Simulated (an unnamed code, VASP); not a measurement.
**Two plane-wave programs on BaMg2N2**

```xyz
5
Lattice="5.3888 0.0000 0.0000 -2.6944 4.6668 0.0000 0.0000 0.0000 6.4059" Properties=species:S:1:pos:R:3 pbc="T T T"
Ba    0.0000    0.0000    0.0000
Mg    0.0000    3.1112    3.2030
Mg    2.6944    1.5556    3.2030
N     0.0000    0.0000    2.6237
N     0.0000    0.0000    3.7822
```

Alike in both runs: functional PBE; k mesh 6 × 6 × 4; occupations gaussian, width 0.1 eV; no spin polarisation.

The unnamed code relaxed the structure, and its values are those at the end. VASP's run is a single point on that final structure, the one shown.

```csv
,VASP,unnamed code
version,VASP 6.6.1,unnamed code
potentials or method,"VASP PAW PBE potentials, release 64 (Ba_sv, Mg_sv, N)","scalar-relativistic, plane waves, PAW"
plane-wave cutoff (eV),840,420
valence electrons in the cell,40,40
```

|  | VASP | unnamed code | unnamed code less VASP |
| --- | --- | --- | --- |
| gap on the k mesh at the Fermi level (eV) | none | none | - |
| pressure (GPa) | 0.4 | 0.0 | -0.39 |
| rms of the force components (eV/Å) | 0.219 | 0.002 | -0.2165 |

A gap of «none» marks a metal or a gap that the smearing closes. One of these differences is far larger than is usual between the two programs; its cause wasn't traced.

Neither program's run includes spin-orbit coupling. Noted on VASP's run: the standard files for N, O and F lose accuracy on very short bonds.

Time and hardware:

- unnamed code: 16 s of wall time on 1 thread of an Arm Neoverse V2, started by `dft run input.yaml --threads 1 --pin off --max-ram 2048MiB --backend cpu --events-out ev --progress --plain --runs-dir out`.

Each run was timed once on a shared host, so it is rough. The unnamed code's time covers its whole relaxation, of 4 steps. The unnamed code was a development build. These times show the scale of the cost.
